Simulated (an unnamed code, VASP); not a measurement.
B4PdRu2 in VASP and in the unnamed code

```
CELL_PARAMETERS angstrom
-2.47505 2.47505 2.76627
2.47505 -2.47505 2.76627
2.47505 2.47505 -2.76627
ATOMIC_POSITIONS crystal
B 0.32335 0.32335 0.64669
B 0.32335 0.67665 0.00000
B 0.67665 0.67665 0.35331
B 0.67665 0.32335 0.00000
Ru 0.75000 0.25000 0.50000
Ru 0.25000 0.75000 0.50000
Pd 0.00000 0.00000 0.00000
```

Alike in both runs: task single point; functional r2SCAN; k mesh 10 × 10 × 10; occupations gaussian, width 0.1 eV; no spin polarisation.

|  | VASP | unnamed code |
| --- | --- | --- |
| version | VASP 6.6.1 | unnamed code |
| potentials or method | VASP PAW PBE potentials, release 64 (B, Ru_pv, Pd) | scalar-relativistic, plane waves, PAW |
| plane-wave cutoff (eV) | 550 | 500 |
| valence electrons in the cell | 50 | 62 |

|  | VASP | unnamed code | unnamed code less VASP |
| --- | --- | --- | --- |
| gap on the k mesh at the Fermi level (eV) | none | none | - |
| pressure (GPa) | -2.9 | -3.6 | -0.76 |
| traceless stress, the component that is largest in VASP (GPa) | 0.20 | 0.19 | -0.015 |
| rms of the force components (eV/Å) | 0.015 | 0.020 | +0.0046 |

VASP's potentials were made for PBE, not for r2SCAN. Atom by atom the forces differ by 0.005 eV/Å (rms over components). A gap of «none» marks a metal or a gap that the smearing closes. VASP's potentials hold 50 valence electrons a cell and the unnamed code's 62, so a difference there can come from the potentials and not from the codes.

Cost of the runs:

- unnamed code: 30 s of wall time on 1 thread of an Intel Xeon Platinum 8375C (Ice Lake), started by `dft run input.yaml --threads 1 --pin off --max-ram 2560MiB --backend cpu --events-out ev --progress --plain --runs-dir out`.

Each run was timed once on a shared host, so it is rough. A run may also have computed things that aren't shown. The unnamed code was a development build.
